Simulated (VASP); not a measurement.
# BaS (P6_3/mmc) in VASP: a series of runs

BaS is run at these levels: LDA, PBE; tasks: single point.

Everything below comes from runs of VASP 6.6.1. Logs are shortened: lines on timing, memory, paths and dates and some standing lists are left out, and cuts for length are marked.

## (1) The cell of the first run

Symmetry: P6_3/mmc, No. 194, hexagonal system. The conventional cell has a = 4.412 Å, b = 4.412 Å, c = 7.754 Å, α = 90.00°, β = 90.00°, γ = 120.00°. Within 4.2 Å of Ba (site symmetry -6m2) lie 6 S at 3.20 Å. S (site symmetry -3m) has 6 Ba at 3.20 Å and 2 S at 3.88 Å within 4.2 Å.

## (2) Single point, LDA

INCAR

```
  PREC = Accurate
  ENCUT = 520
  EDIFF = 1E-6
  ISMEAR = 0
  SIGMA = 0.05
  LREAL = F
  LASPH = T
  NELM = 100
  ALGO = Normal
  ISIF = 2
  LWAVE = F
  LCHARG = F
  NBANDS = 24
```

KPOINTS

```
Automatic mesh
0
Gamma
  8 8 6
```

POSCAR

```
BaS
1.0
    4.4123825862      0.0000000000      0.0000000000
   -2.2061912931      3.8212354109      0.0000000000
    0.0000000000      0.0000000000      7.7539147376
Ba S
2 2
Direct
    0.3333333333      0.6666666667      0.2500000000
    0.6666666667      0.3333333333      0.7500000000
    0.0000000000      0.0000000000      0.0000000000
    0.0000000000      0.0000000000      0.5000000000
```

Potentials or basis: VASP PAW LDA potentials, release 64 (Ba_sv, S).

On the command line:

```sh
$ cat potpaw_LDA.64/Ba_sv/POTCAR potpaw_LDA.64/S/POTCAR > POTCAR
$ mpirun -np 1 vasp_std > vasp.out
```

OUTCAR:

```text
PREC = Accurate
   ENCUT = 520
   EDIFF = 1E-6
   ISMEAR = 0
   LREAL = F
   LASPH = T
   NELM = 100
   ISIF = 2

 ion  position               nearest neighbor table
   1  0.333  0.667  0.250-   3 3.20   4 3.20   3 3.20   4 3.20   3 3.20   4 3.20   2 4.64   2 4.64
                             2 4.64   2 4.64   2 4.64   2 4.64
   2  0.667  0.333  0.750-   3 3.20   4 3.20   3 3.20   4 3.20   3 3.20   4 3.20   1 4.64   1 4.64
                             1 4.64   1 4.64   1 4.64   1 4.64
   3  0.000  0.000  0.000-   1 3.20   2 3.20   2 3.20   1 3.20   2 3.20   1 3.20
   4  0.000  0.000  0.500-   1 3.20   2 3.20   2 3.20   1 3.20   2 3.20   1 3.20

  LATTYP: Found a hexagonal cell.
 ALAT       =     4.4123825862
 C/A-ratio  =     1.7573078912

  Lattice vectors:

 A1 = (   4.4123825862,   0.0000000000,   0.0000000000)
 A2 = (  -2.2061912931,   3.8212354109,   0.0000000000)
 A3 = (   0.0000000000,   0.0000000000,   7.7539147376)

Analysis of symmetry for initial positions (statically):
=====================================================================
 Subroutine PRICEL returns:
 Original cell was already a primitive cell.

 Routine SETGRP: Setting up the symmetry group for a
 hexagonal supercell.

 Subroutine GETGRP returns: Found 24 space group operations
 (whereof 12 operations were pure point group operations)
 out of a pool of 24 trial point group operations.

The static configuration has the point symmetry D_3d.
 The point group associated with its full space group is D_6h.

Analysis of symmetry for dynamics (positions and initial velocities):
=====================================================================
 Subroutine PRICEL returns:
 Original cell was already a primitive cell.

 Routine SETGRP: Setting up the symmetry group for a
 hexagonal supercell.

 Subroutine GETGRP returns: Found 24 space group operations
 (whereof 12 operations were pure point group operations)
 out of a pool of 24 trial point group operations.

The dynamic configuration has the point symmetry D_3d.
 The point group associated with its full space group is D_6h.

 Subroutine INISYM returns: Found 24 space group operations
 (whereof 12 operations are pure point group operations),
 and found     1 'primitive' translations

----------------------------------------------------------------------------------------

[... 94 lines left out ...]
   ENCUT  =  520.0 eV  38.22 Ry    6.18 a.u.   8.20  8.20 14.42*2*pi/ulx,y,z
   NELM   =    100;   NELMIN=  2; NELMDL= -5     # of ELM steps
   EDIFF  = 0.1E-05   stopping-criterion for ELM
   LREAL  =      F    real-space projection
   EDIFFG = 0.1E-04   stopping-criterion for IOM
   NSW    =      0    number of steps for IOM
   IBRION =     -1    ionic relax: 0-MD 1-quasi-New 2-CG
   NFREE  =      0    steps in history (QN), initial steepest desc. (CG)
   ISIF   =      2    stress and relaxation
   ISYM   =      2    0-nonsym 1-usesym 2-fastsym
   POTIM  = 0.5000    time-step for ionic-motion
   TEBEG  =    0.0;   TEEND  =   0.0 temperature during run
   PSTRESS=    0.0 pullay stress
   NELECT =      32.0000    total number of electrons
   NUPDOWN=      -1.0000    fix difference up-down
   EMIN   =  10.00;   EMAX   =-10.00  energy-range for DOS
   EFERMI =   0.00;   METHOD = LEGACY
   ISMEAR =     0;   SIGMA  =   0.05  broadening in eV -4-tet -1-fermi 0-gaus
   EFERMI_NEDOS =   21; number of points for ismear=-14 and -15
   IALGO  =     38    algorithm
   IMIX   =      4    mixing-type and parameters
     AMIX     =   0.40;   BMIX     =  1.00
     AMIX_MAG =   1.60;   BMIX_MAG =  1.00
  volume/ion in A,a.u.               =      32.68       220.56
  Fermi-wavevector in a.u.,A,eV,Ry     =   1.024060  1.935193 14.268421  1.048699
  Thomas-Fermi vector in A             =   2.157827
   LORBIT       =      0    0 simple, 1 ext, 2 COOP (PROOUT), +10 PAW based schemes
   GGA     = CA    functional components
   LHFCALC =     F    Hartree Fock is set to
   AEXX    =    0.0000 exact exchange contribution
   IVDW    =     0    specifies the selected vdW correction
   LEPSILON=     F    determine dielectric tensor
   LRPA    =     F    only Hartree local field effects (RPA)
 non-spin polarized calculation
 Gauss-broadening in eV      SIGMA  =   0.05
  energy-cutoff  :      520.00
  volume of cell :      130.74
 maximum number of plane-waves:      3544
 NGX is ok and might be reduce to    36

 number of electron      32.0000000 magnetization

 Free energy of the ion-electron system (eV)
  ---------------------------------------------------
  ext. energy  EPLUGINS =         0.00000000
  ---------------------------------------------------
  free energy    TOTEN  =       -22.09185842 eV

  energy without entropy =      -22.09185842  energy(sigma->0) =      -22.09185842

 E-fermi :   2.0192     XC(G=0):  -8.9636

 val. band max:        1.7368439137   @ k =   0.0000   0.0000   0.0000
 cond. band min:       3.4340777187   @ k =   0.5000   0.0000   0.0000
 fundamental gap:      1.6972338049
 Fermi energy:         2.0191611547

 k-point     1 :       0.0000    0.0000    0.0000
  band No.  band energies     occupation
      1     -24.8172      2.00000
      2     -24.7830      2.00000
      3     -10.9778      2.00000
      4      -9.9052      2.00000
      5      -9.9052      2.00000
      6      -9.8855      2.00000
[... 637 lines left out ...]
     23       7.3158      0.00000
     24       8.0204      0.00000

 [... further k-points ...]

------------------------ aborting loop because EDIFF is reached ----------------------------------------

  FORCE on cell =-STRESS in cart. coord.  units (eV):
  Direction    XX          YY          ZZ          XY          YZ          ZX
  --------------------------------------------------------------------------------------
  -------------------------------------------------------------------------------------
  Total       -2.0488793     -2.0488793     -2.3346419      0.0000000      0.0000000      0.0000000
  in kB      -25.1089747    -25.1089747    -28.6109900      0.0000000      0.0000000      0.0000000
  external PRESSURE =     -26.2763131 kB  Pullay stress =       0.0000000 kB

 VOLUME and BASIS-vectors are now :
 -----------------------------------------------------------------------------
  energy-cutoff  :      520.00
  volume of cell :      130.74
      direct lattice vectors                 reciprocal lattice vectors
     4.412382586  0.000000000  0.000000000     0.226634926  0.130847735  0.000000000
    -2.206191293  3.821235411  0.000000000     0.000000000  0.261695471  0.000000000
     0.000000000  0.000000000  7.753914738     0.000000000  0.000000000  0.128967113

 POSITION                                       TOTAL-FORCE (eV/Angst)
 -----------------------------------------------------------------------------------
     -0.00000      2.54749      1.93848         0.000000      0.000000      0.000000
      2.20619      1.27375      5.81544        -0.000000      0.000000      0.000000
      0.00000      0.00000      0.00000         0.000000     -0.000000      0.000000
      0.00000      0.00000      3.87696         0.000000     -0.000000      0.000000
 -----------------------------------------------------------------------------------
    total drift:                               -0.000000      0.000000     -0.000000

  FREE ENERGIE OF THE ION-ELECTRON SYSTEM (eV)
  ---------------------------------------------------
  free  energy   TOTEN  =       -22.0918584159 eV

  energy  without entropy=      -22.0918584159  energy(sigma->0) =      -22.09185842
```

OSZICAR:

```text
N       E                     dE             d eps       ncg     rms          rms(c)
DAV:   1     0.190457419502E+03    0.19046E+03   -0.13345E+04  1920   0.113E+03
DAV:   2    -0.104586797864E+02   -0.20092E+03   -0.18808E+03  2744   0.217E+02
DAV:   3    -0.229439223547E+02   -0.12485E+02   -0.12384E+02  2608   0.560E+01
DAV:   4    -0.233128514287E+02   -0.36893E+00   -0.36866E+00  3072   0.860E+00
DAV:   5    -0.233154747325E+02   -0.26233E-02   -0.26229E-02  2520   0.825E-01    0.688E+00
DAV:   6    -0.221757530311E+02    0.11397E+01   -0.23830E+00  2320   0.635E+00    0.480E+00
DAV:   7    -0.221093678880E+02    0.66385E-01   -0.64809E-01  2824   0.297E+00    0.257E+00
DAV:   8    -0.220933948244E+02    0.15973E-01   -0.74270E-02  2280   0.113E+00    0.712E-01
DAV:   9    -0.220913723315E+02    0.20225E-02   -0.13806E-02  2488   0.554E-01    0.186E-01
DAV:  10    -0.220917405926E+02   -0.36826E-03   -0.14349E-03  2344   0.185E-01    0.660E-02
DAV:  11    -0.220918509322E+02   -0.11034E-03   -0.23030E-04  2416   0.809E-02    0.390E-02
DAV:  12    -0.220918648072E+02   -0.13875E-04   -0.17640E-04  2440   0.456E-02    0.324E-02
DAV:  13    -0.220918582788E+02    0.65284E-05   -0.30869E-05  2472   0.219E-02    0.137E-02
DAV:  14    -0.220918584159E+02   -0.13713E-06   -0.11691E-06  1712   0.457E-03
   1 F= -.22091858E+02 E0= -.22091858E+02  d E =-.104768E-17
```

stdout:

```text
POSCAR found type information on POSCAR BaS
 POSCAR found :  2 types and       4 ions
 scaLAPACK will be used
 LDA part: xc-table for (Slater(with rela. corr.)+CA(PZ))
 , standard interpolation
 POSCAR, INCAR and KPOINTS ok, starting setup
 FFT: planning ... GRIDC
 FFT: planning ... GRID_SOFT
 FFT: planning ... GRID
 WAVECAR not read
 entering main loop
```

It took 91 s on 1 thread of Intel Xeon Platinum 8259CL at 2.50GHz (Skylake/Cascade Lake), shared host; peak memory 0.28 GiB.

What came out:

```
Free energy            : -22.0919 eV
Pressure               : -2.6 GPa
Band gap on the k mesh : 1.70 eV (least direct gap 1.99 eV)
```

Stress tensor (GPa, compression positive):
```
-2.51  0.00  0.00
 0.00 -2.51  0.00
 0.00  0.00 -2.86
```

Levels at points of the mesh, in eV from the valence-band top:
| k point | band 13 | band 14 | band 15 | band 16 | band 17 | band 18 | band 19 | band 20 |
| --- | --- | --- | --- | --- | --- | --- | --- | --- |
| (0.00, 0.00, 0.00) | -1.02 | -0.78 | -0.78 | 0.00 | 2.45 | 2.77 | 3.46 | 3.46 |
| (0.50, 0.00, 0.00) | -1.45 | -1.41 | -0.58 | -0.29 | 1.70 | 3.90 | 4.29 | 5.55 |
| (0.00, 0.00, 0.50) | -0.93 | -0.93 | -0.93 | -0.93 | 3.74 | 3.74 | 3.80 | 3.80 |
| (0.50, 0.00, 0.50) | -1.32 | -1.32 | -1.01 | -1.01 | 2.73 | 2.73 | 5.22 | 5.22 |

Caveat: spin-orbit coupling is left out, which moves the levels of the heavy elements. A k mesh can miss the band edges.

## (3) Single point, PBE (33.34 Å³/atom)

This run uses another cell than the first one, of 33.34 Å³/atom.

INCAR

```
SYSTEM = BaS
  PREC = Accurate
  ENCUT = 520
  EDIFF = 1E-6
  ISMEAR = 0
  SIGMA = 0.05
  LREAL = .FALSE.
  LASPH = .TRUE.
  NELM = 60
  ALGO = Normal
  ISIF = 2
  LWAVE = .FALSE.
  LCHARG = .FALSE.
  GGA = PE
  NBANDS = 24
```

KPOINTS

```
Automatic mesh
0
G
  8 8 6
  0 0 0
```

POSCAR

```
BaS
1.0
    4.4416045146      0.0000000000      0.0000000000
   -2.2208022573      3.8465423432      0.0000000000
    0.0000000000      0.0000000000      7.8052666629
Ba S
2 2
Direct
    0.3333333333      0.6666666667      0.2500000000
    0.6666666667      0.3333333333      0.7500000000
    0.0000000000      0.0000000000      0.0000000000
    0.0000000000      0.0000000000      0.5000000000
```

Potentials or basis: VASP PAW PBE potentials, release 64 (Ba_sv, S).

On the command line:

```sh
$ cat potpaw_PBE.64/Ba_sv/POTCAR potpaw_PBE.64/S/POTCAR > POTCAR
$ mpirun -np 1 vasp_std > vasp.out
```

Run time: 1.9 min. Hardware: 1 thread of Intel Xeon Platinum 8259CL at 2.50GHz (Skylake/Cascade Lake), shared host; peak memory 0.32 GiB.

It converged, with:

* Free energy: -20.1411 eV
* Pressure: -0.2 GPa
* Band gap on the k mesh: 1.93 eV (least direct gap 2.22 eV)

Stress tensor (GPa, compression positive):
```
-0.18  0.00  0.00
 0.00 -0.18  0.00
 0.00  0.00 -0.30
```

Levels at points of the mesh, in eV from the valence-band top:
| k point | band 12 | band 13 | band 14 | band 15 | band 16 | band 17 | band 18 | band 19 | band 20 | band 21 |
| --- | --- | --- | --- | --- | --- | --- | --- | --- | --- | --- |
| (0.00, 0.00, 0.00) | -0.97 | -0.97 | -0.75 | -0.75 | 0.00 | 2.68 | 2.97 | 3.59 | 3.59 | 4.09 |
| (0.50, 0.00, 0.00) | -1.42 | -1.41 | -1.34 | -0.58 | -0.28 | 1.93 | 4.04 | 4.45 | 5.58 | 5.80 |
| (0.00, 0.00, 0.50) | -1.51 | -0.89 | -0.89 | -0.89 | -0.89 | 3.92 | 3.92 | 3.95 | 3.95 | 4.59 |
| (0.50, 0.00, 0.50) | -1.66 | -1.26 | -1.26 | -0.97 | -0.97 | 2.92 | 2.92 | 5.29 | 5.29 | 5.76 |

Caveat: spin-orbit coupling is left out, which moves the levels of the heavy elements. A k mesh can miss the band edges.
